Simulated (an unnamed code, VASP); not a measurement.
## Two plane-wave programs on ZrGe2Pd3

```
Zr Ge Pd
1.0
     3.94764    0.00000    0.00000
    -1.97382    3.41876    0.00000
     0.00000    0.00000    8.74367
Zr Ge Pd
1 2 3
Direct
  0.66667 0.33333 0.00000
  0.00000 0.00000 0.50000
  0.66667 0.33333 0.50000
  0.33333 0.66667 0.00000
  0.00000 0.00000 0.00000
  0.33333 0.66667 0.50000
```

Alike in both runs: task relaxation of cell and atoms; functional PBE; k mesh 5 × 5 × 2; occupations gaussian, width 0.2 eV; no spin polarisation.

|  | VASP | unnamed code |
| --- | --- | --- |
| version | VASP 6.6.1 | unnamed code |
| potentials or method | VASP PAW PBE potentials, release 64 (Zr_sv, Ge_d, Pd) | scalar-relativistic, plane waves, PAW |
| plane-wave cutoff (eV) | 600 | 420 |
| valence electrons in the cell | 70 | 94 |

The unnamed code gave:

| Property | Result |
| --- | --- |
| gap on the k mesh at the Fermi level, each at its own relaxed structure (eV) | none |
| relaxed volume (Å³/atom) | 17.90 |
| relaxed length of the cell vector where the two differ most in proportion (Å) | 5.383 |

Question: What did VASP give for the same quantities?

Answer: gap on the k mesh at the Fermi level, each at its own relaxed structure (eV): none; relaxed volume (Å³/atom): 17.90; relaxed length of the cell vector where the two differ most in proportion (Å): 5.386.

A gap of «none» marks a metal or a gap that the smearing closes. VASP's potentials hold 70 valence electrons a cell and the unnamed code's 94, so a difference there can come from the potentials and not from the codes.

The k mesh is coarse, so the values compare programs but aren't converged.

Cost of the runs:

- unnamed code: 131 s of wall time on 1 thread of an Intel Xeon at 2.7 GHz, started by `dft run input.yaml --threads 1 --pin off --max-ram 2560MiB --backend cpu --events-out ev --progress --plain --runs-dir out`.

Each run was timed once on a shared host, so it is rough. The unnamed code's time covers its whole relaxation, of 16 steps. The unnamed code was a development build.
